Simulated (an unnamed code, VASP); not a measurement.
WS2: VASP beside the unnamed code

```
W S
1.0
     3.16868    0.00000    0.00000
    -1.58434    2.74415    0.00000
     0.00000    0.00000   23.87147
W S
1 2
Direct
  0.00000 0.00000 0.25524
  0.33333 0.66667 0.32196
  0.66667 0.33333 0.18851
```

Alike in both runs: task single point; functional PBE; dispersion D3(BJ); k mesh 12 × 12 × 1; occupations gaussian, width 0.1 eV; no spin polarisation.

|  | VASP | unnamed code |
| --- | --- | --- |
| version | VASP 6.6.1 | unnamed code |
| potentials or method | VASP PAW PBE potentials, release 64 (W_sv, S), cutoff 400 eV | scalar-relativistic, plane waves, PAW |
| valence electrons in the cell | 26 | 26 |

VASP gave:

* gap on the k mesh at the Fermi level (eV): none
* rms of the force components (eV/Å): 0.017
* work function, face that differs most (eV): 4.85

Which values does the unnamed code return?

gap on the k mesh at the Fermi level (eV): none; rms of the force components (eV/Å): 0.017; work function, face that differs most (eV): 4.88.

Atom by atom the forces differ by 0.000 eV/Å (rms over components). A gap of «none» marks a metal or a gap that the smearing closes.

Neither program's run includes spin-orbit coupling.

Cost of the runs:

|  | VASP | unnamed code |
| --- | --- | --- |
| wall time | not given | 1.7 s |
| run on | 1 core | 1 thread |
| processor | AMD EPYC 7R43 (Zen 3) | AMD EPYC 9R45 (Zen 5) |
| launch command | `mpirun -np 1 vasp_std > vasp.out` | `dft run input.yaml --threads 1 --pin off --max-ram 3072MiB --backend cpu --events-out ev --progress --plain --runs-dir out` |

Each time is that of a single run on a shared host, so it is rough. A time includes anything else that the run computed. The unnamed code was a development build. These times show the scale of the cost.
